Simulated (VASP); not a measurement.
# Mg7Te (P-6m2) in VASP: notebook

The runs below take Mg7Te through single point, relaxation of cell and atoms, with PBE.

Everything below comes from runs of VASP 6.6.1. Logs are shortened: lines on timing, memory, paths and dates and some standing lists are left out, and cuts for length are marked.

## Step 1: The cell of the first run

It takes space group P-6m2 (No. 187, hexagonal). The conventional cell has a = 6.280 Å, b = 6.280 Å, c = 5.592 Å, α = 90.00°, β = 90.00°, γ = 120.00°. Mg (site symmetry mm2) has 10 Mg at 3.12 to 3.33 Å and 2 Te at 3.14 Å within 4.1 Å. Mg (site symmetry mm2) has 10 Mg at 3.14 to 3.33 Å and 2 Te at 3.33 Å within 4.1 Å. Within 4.1 Å of Mg (site symmetry -6m2) lie 12 Mg at 3.14 to 3.33 Å. Within 4.1 Å of Te (site symmetry -6m2) lie 12 Mg at 3.14 to 3.33 Å.

## Step 2: Single point, PBE

File INCAR:

```
  PREC = Accurate
  ENCUT = 600
  EDIFF = 1E-6
  ISMEAR = 0
  SIGMA = 0.1
  LREAL = False
  LASPH = True
  NELM = 120
  ALGO = Normal
  ISIF = 2
  LWAVE = False
  LCHARG = False
  GGA = PE
  NBANDS = 20
  GGA_COMPAT = False
```

File KPOINTS:

```
Automatic mesh
0
Gamma
  3 3 4
```

File POSCAR:

```
Mg7Te
1.0
    6.2799290642      0.0000000000      0.0000000000
   -3.1399645321      5.4385781036      0.0000000000
    0.0000000000      0.0000000000      5.5915224597
Mg Te
7 1
Direct
    0.5011019966      0.0022039932      0.0000000000
    0.6662701950      0.8331350975      0.5000000000
    0.6666666667      0.3333333333      0.5000000000
    0.9977960068      0.4988980034      0.0000000000
    0.1668649025      0.8331350975      0.5000000000
    0.1668649025      0.3337298050      0.5000000000
    0.5011019966      0.4988980034      0.0000000000
    0.0000000000      0.0000000000      0.0000000000
```

Potentials or basis: VASP PAW PBE potentials, release 64 (Mg, Te).

Started as:

```sh
> cat potpaw_PBE.64/Mg/POTCAR potpaw_PBE.64/Te/POTCAR > POTCAR
> mpirun -np 1 vasp_std > vasp.out
```

OUTCAR:

```text
PREC = Accurate
   ENCUT = 600
   EDIFF = 1E-6
   ISMEAR = 0
   LREAL = False
   LASPH = True
   NELM = 120
   ISIF = 2
   GGA = PE

 ion  position               nearest neighbor table
   1  0.501  0.002  0.000-   4 3.12   7 3.12   8 3.14   8 3.14   7 3.16   4 3.16   3 3.33   3 3.33
                             5 3.33   5 3.33   2 3.33   2 3.33
   2  0.666  0.833  0.500-   5 3.14   6 3.14   3 3.14   3 3.14   5 3.14   6 3.14   8 3.33   8 3.33
                             1 3.33   1 3.33   7 3.33   7 3.33
   3  0.667  0.333  0.500-   6 3.14   2 3.14   5 3.14   5 3.14   6 3.14   2 3.14   4 3.33   4 3.33
                             1 3.33   1 3.33   7 3.33   7 3.33
   4  0.998  0.499  0.000-   7 3.12   1 3.12   8 3.14   8 3.14   7 3.16   1 3.16   3 3.33   3 3.33
                             6 3.33   6 3.33   5 3.33   5 3.33
   5  0.167  0.833  0.500-   2 3.14   6 3.14   3 3.14   3 3.14   2 3.14   6 3.14   8 3.33   8 3.33
                             1 3.33   1 3.33   4 3.33   4 3.33
   6  0.167  0.334  0.500-   2 3.14   5 3.14   3 3.14   3 3.14   5 3.14   2 3.14   8 3.33   8 3.33
                             7 3.33   7 3.33   4 3.33   4 3.33
   7  0.501  0.499  0.000-   4 3.12   1 3.12   8 3.14   8 3.14   4 3.16   1 3.16   3 3.33   3 3.33
                             6 3.33   6 3.33   2 3.33   2 3.33
   8  0.000  0.000  0.000-   1 3.14   1 3.14   7 3.14   4 3.14   4 3.14   7 3.14   2 3.33   2 3.33
                             5 3.33   5 3.33   6 3.33   6 3.33

  LATTYP: Found a hexagonal cell.
 ALAT       =     6.2799290642
 C/A-ratio  =     0.8903798757

  Lattice vectors:

 A1 = (   6.2799290642,   0.0000000000,   0.0000000000)
 A2 = (  -3.1399645321,   5.4385781036,   0.0000000000)
 A3 = (   0.0000000000,   0.0000000000,   5.5915224597)

Analysis of symmetry for initial positions (statically):
=====================================================================
 Subroutine PRICEL returns:
 Original cell was already a primitive cell.

 Routine SETGRP: Setting up the symmetry group for a
 hexagonal supercell.

 Subroutine GETGRP returns: Found 12 space group operations
 (whereof 12 operations were pure point group operations)
 out of a pool of 24 trial point group operations.

The static configuration has the point symmetry D_3h.

Analysis of symmetry for dynamics (positions and initial velocities):
=====================================================================
 Subroutine PRICEL returns:
 Original cell was already a primitive cell.

 Routine SETGRP: Setting up the symmetry group for a
 hexagonal supercell.

 Subroutine GETGRP returns: Found 12 space group operations
 (whereof 12 operations were pure point group operations)
 out of a pool of 24 trial point group operations.

The dynamic configuration has the point symmetry D_3h.

 Subroutine INISYM returns: Found 12 space group operations
 (whereof 12 operations are pure point group operations),
 and found     1 'primitive' translations

----------------------------------------------------------------------------------------

                                     Primitive cell

  volume of cell :     190.9722

  direct lattice vectors                    reciprocal lattice vectors
     6.279929064  0.000000000  0.000000000     0.159237467  0.091935795  0.000000000
    -3.139964532  5.438578104  0.000000000     0.000000000  0.183871589  0.000000000
     0.000000000  0.000000000  5.591522460     0.000000000  0.000000000  0.178842168

  length of vectors
     6.279929064  6.279929064  5.591522460     0.183871589  0.183871589  0.178842168

  position of ions in fractional coordinates (direct lattice)
     0.501101997  0.002203993  0.000000000
     0.666270195  0.833135097  0.500000000
     0.666666667  0.333333333  0.500000000
     0.997796007  0.498898003  0.000000000
     0.166864903  0.833135097  0.500000000
     0.166864903  0.333729805  0.500000000
     0.501101997  0.498898003  0.000000000
     0.000000000  0.000000000  0.000000000

  ion indices of the primitive-cell ions
   primitive index   ion index
                 1           1
                 2           2
                 3           3
                 4           4
                 5           5
                 6           6
                 7           7
                 8           8

----------------------------------------------------------------------------------------

 KPOINTS: Automatic mesh

Automatic generation of k-mesh.
 Grid dimensions read from file:
 generate k-points for:    3    3    4

 Generating k-lattice:

  Cartesian coordinates                     Fractional coordinates (reciprocal lattice)
     0.053079156  0.030645265  0.000000000     0.333333333  0.000000000  0.000000000
     0.000000000  0.061290530  0.000000000     0.000000000  0.333333333  0.000000000
     0.000000000  0.000000000  0.044710542     0.000000000  0.000000000  0.250000000

  Length of vectors
     0.061290530  0.061290530  0.044710542

  Shift w.r.t. Gamma in fractional coordinates (k-lattice)
     0.000000000  0.000000000  0.000000000

 Subroutine IBZKPT returns following result:
 ===========================================

 Found      9 irreducible k-points:

 Following reciprocal coordinates:
            Coordinates               Weight
  0.000000  0.000000  0.000000      1.000000
  0.333333  0.000000  0.000000      6.000000
  0.333333  0.333333  0.000000      2.000000
  0.000000  0.000000  0.250000      2.000000
  0.333333  0.000000  0.250000     12.000000
  0.333333  0.333333  0.250000      4.000000
  0.000000  0.000000  0.500000      1.000000
  0.333333  0.000000  0.500000      6.000000
  0.333333  0.333333  0.500000      2.000000
   k-points           NKPTS =      9   k-points in BZ     NKDIM =      9   number of bands    NBANDS=     20
   number of dos      NEDOS =    301   number of ions     NIONS =      8
   total plane-waves  NPLWV = 120000
   dimension x,y,z NGX =    50 NGY =   50 NGZ =   48
   dimension x,y,z NGXF=   100 NGYF=  100 NGZF=   96
   ions per type =               7   1
   NGX,Y,Z   is equivalent  to a cutoff of  13.24, 13.24, 14.27 a.u.
   NGXF,Y,Z  is equivalent  to a cutoff of  26.47, 26.47, 28.54 a.u.
 SYSTEM =  unknown system
   PREC   = accura    normal or accurate (medium, high low for compatibility)
   ISTART =      0    job   : 0-new  1-cont  2-samecut
   ICHARG =      2    charge: 1-file 2-atom 10-const
   ISPIN  =      1    spin polarized calculation?
   LNONCOLLINEAR =      F non collinear calculations
   LSORBIT =      F    spin-orbit coupling
   LASPH  =      T    aspherical Exc in radial PAW
   ENCUT  =  600.0 eV  44.10 Ry    6.64 a.u.  12.54 12.54 11.17*2*pi/ulx,y,z
   NELM   =    120;   NELMIN=  2; NELMDL= -5     # of ELM steps
   EDIFF  = 0.1E-05   stopping-criterion for ELM
   LREAL  =      F    real-space projection
[... 7 lines left out ...]
   TEBEG  =    0.0;   TEEND  =   0.0 temperature during run
   PSTRESS=    0.0 pullay stress
   NELECT =      20.0000    total number of electrons
   NUPDOWN=      -1.0000    fix difference up-down
   EMIN   =  10.00;   EMAX   =-10.00  energy-range for DOS
   EFERMI =   0.00;   METHOD = LEGACY
   ISMEAR =     0;   SIGMA  =   0.10  broadening in eV -4-tet -1-fermi 0-gaus
   EFERMI_NEDOS =   21; number of points for ismear=-14 and -15
   IALGO  =     38    algorithm
   IMIX   =      4    mixing-type and parameters
     AMIX     =   0.40;   BMIX     =  1.00
     AMIX_MAG =   1.60;   BMIX_MAG =  1.00
  volume/ion in A,a.u.               =      23.87       161.09
  Fermi-wavevector in a.u.,A,eV,Ry     =   0.771664  1.458233  8.101793  0.595465
  Thomas-Fermi vector in A             =   1.873130
   LORBIT       =      0    0 simple, 1 ext, 2 COOP (PROOUT), +10 PAW based schemes
   GGA     = PE    functional components
   LHFCALC =     F    Hartree Fock is set to
   AEXX    =    0.0000 exact exchange contribution
   IVDW    =     0    specifies the selected vdW correction
   LEPSILON=     F    determine dielectric tensor
   LRPA    =     F    only Hartree local field effects (RPA)
 non-spin polarized calculation
 Gauss-broadening in eV      SIGMA  =   0.10
  energy-cutoff  :      600.00
  volume of cell :      190.97
 maximum number of plane-waves:      6430
 NGX is ok and might be reduce to    50

 number of electron      20.0000000 magnetization

 Free energy of the ion-electron system (eV)
  ---------------------------------------------------
  ext. energy  EPLUGINS =         0.00000000
  ---------------------------------------------------
  free energy    TOTEN  =       -14.52315470 eV

  energy without entropy =      -14.51653343  energy(sigma->0) =      -14.51984407

 E-fermi :   3.5631     XC(G=0):  -8.6753

 val. band max:        3.5614676301   @ k =   0.0000   0.0000   0.2500
 cond. band min:       3.7995032986   @ k =   0.3333   0.3333   0.2500
 fundamental gap:      0.2380356685
 Fermi energy:         3.5630878930

 k-point     1 :       0.0000    0.0000    0.0000
  band No.  band energies     occupation
      1      -8.2997      2.00000
      2      -2.1213      2.00000
      3      -0.7241      2.00000
      4      -0.7241      2.00000
      5      -0.3411      2.00000
      6       1.3311      2.00000
[... 12 lines left out ...]
     19       6.2579      0.00000
     20       6.3189      0.00000

 k-point     2 :       0.3333    0.0000    0.0000
  band No.  band energies     occupation
      1      -8.2464      2.00000
      2      -2.5247      2.00000
      3      -1.0452      2.00000
      4      -0.7434      2.00000
      5      -0.1304      2.00000
      6       0.6880      2.00000
[... 12 lines left out ...]
     19       7.5087      0.00000
     20       7.8693      0.00000

 k-point     3 :       0.3333    0.3333    0.0000
  band No.  band energies     occupation
      1      -8.2189      2.00000
      2      -2.2657      2.00000
      3      -2.2452      2.00000
      4      -0.0031      2.00000
      5       0.4515      2.00000
      6       1.0050      2.00000
[... 12 lines left out ...]
     19       7.7983      0.00000
     20       7.9195      0.00000

 k-point     4 :       0.0000    0.0000    0.2500
  band No.  band energies     occupation
      1      -8.2600      2.00000
      2      -2.3413      2.00000
      3      -0.6477      2.00000
      4      -0.6132      2.00000
      5      -0.6132      2.00000
      6       1.6130      2.00000
[... 12 lines left out ...]
     19       8.5093      0.00000
     20       8.5102      0.00000

 k-point     5 :       0.3333    0.0000    0.2500
  band No.  band energies     occupation
      1      -8.2107      2.00000
      2      -2.3282      2.00000
      3      -1.4191      2.00000
      4      -0.8965      2.00000
      5       0.0201      2.00000
      6       0.3977      2.00000
[... 12 lines left out ...]
     19       7.5286      0.00000
     20       7.8648      0.00000

 k-point     6 :       0.3333    0.3333    0.2500
  band No.  band energies     occupation
      1      -8.1855      2.00000
      2      -2.0217      2.00000
      3      -2.0023      2.00000
      4      -1.1498      2.00000
      5       0.3485      2.00000
      6       0.3692      2.00000
[... 12 lines left out ...]
     19       8.0502      0.00000
     20       8.1100      0.00000

 k-point     7 :       0.0000    0.0000    0.5000
  band No.  band energies     occupation
      1      -8.2186      2.00000
      2      -2.6064      2.00000
      3      -0.5253      2.00000
      4      -0.4851      2.00000
      5      -0.4851      2.00000
      6       0.8985      2.00000
[... 12 lines left out ...]
     19       8.9167      0.00000
     20      10.3062      0.00000

 k-point     8 :       0.3333    0.0000    0.5000
  band No.  band energies     occupation
      1      -8.1738      2.00000
      2      -2.1325      2.00000
      3      -1.7518      2.00000
      4      -0.7099      2.00000
      5      -0.3430      2.00000
      6       0.6296      2.00000
[... 12 lines left out ...]
     19       7.9131      0.00000
     20       8.0174      0.00000

 k-point     9 :       0.3333    0.3333    0.5000
  band No.  band energies     occupation
      1      -8.1510      2.00000
      2      -1.6579      2.00000
      3      -1.6013      2.00000
      4      -1.5858      2.00000
      5      -0.4782      2.00000
      6      -0.4465      2.00000
[... 12 lines left out ...]
     19       8.2024      0.00000
     20       8.2725      0.00000

------------------------ aborting loop because EDIFF is reached ----------------------------------------

  FORCE on cell =-STRESS in cart. coord.  units (eV):
  Direction    XX          YY          ZZ          XY          YZ          ZX
  --------------------------------------------------------------------------------------
  -------------------------------------------------------------------------------------
  Total       -0.3503812     -0.3503812     -0.4037771      0.0000000     -0.0000000      0.0000000
  in kB       -2.9395524     -2.9395524     -3.3875214      0.0000000     -0.0000000      0.0000000
  external PRESSURE =      -3.0888754 kB  Pullay stress =       0.0000000 kB

 VOLUME and BASIS-vectors are now :
 -----------------------------------------------------------------------------
  energy-cutoff  :      600.00
  volume of cell :      190.97
      direct lattice vectors                 reciprocal lattice vectors
     6.279929064  0.000000000  0.000000000     0.159237467  0.091935795  0.000000000
    -3.139964532  5.438578104  0.000000000     0.000000000  0.183871589  0.000000000
     0.000000000  0.000000000  5.591522460     0.000000000  0.000000000  0.178842168

 POSITION                                       TOTAL-FORCE (eV/Angst)
 -----------------------------------------------------------------------------------
      3.13996      0.01199      0.00000         0.000000     -0.002093      0.000000
      1.56811      4.53107      2.79576        -0.013703     -0.007911     -0.000000
      3.13996      1.81286      2.79576         0.000000      0.000000     -0.000000
      4.69957      2.71330      0.00000         0.001813      0.001046      0.000000
     -1.56811      4.53107      2.79576         0.013703     -0.007911     -0.000000
      0.00000      1.81502      2.79576         0.000000      0.015823      0.000000
      1.58036      2.71330      0.00000        -0.001813      0.001046      0.000000
      0.00000      0.00000      0.00000         0.000000      0.000000     -0.000000
 -----------------------------------------------------------------------------------
    total drift:                                0.000000     -0.000000      0.000000

  FREE ENERGIE OF THE ION-ELECTRON SYSTEM (eV)
  ---------------------------------------------------
  free  energy   TOTEN  =       -14.5231547005 eV

  energy  without entropy=      -14.5165334346  energy(sigma->0) =      -14.51984407
```

It took 46 s on 1 thread of Intel Xeon 8481C, shared host; peak memory 0.34 GiB.

What came out:

* Free energy: -14.5232 eV
* Pressure: -0.3 GPa
* Largest force: 0.016 eV/Å
* Band gap on the k mesh: zero (bands 10 and 11 overlap by 1.18 eV)

Forces on the atoms (eV/Å):
```
Mg   0.000 -0.002  0.000
Mg  -0.014 -0.008  0.000
Mg   0.000  0.000  0.000
Mg   0.002  0.001  0.000
Mg   0.014 -0.008  0.000
Mg   0.000  0.016  0.000
Mg  -0.002  0.001  0.000
Te   0.000  0.000  0.000
```

Caveat: the k points lie up to 0.39 Å⁻¹ apart, too coarse for converged energies and pressures of a metal; spin-orbit coupling is left out, which moves the levels of the heavy elements.

(Continued in part 2 of 3.)

The gap in the log of VASP goes by the Fermi energy; the results here count the filled bands.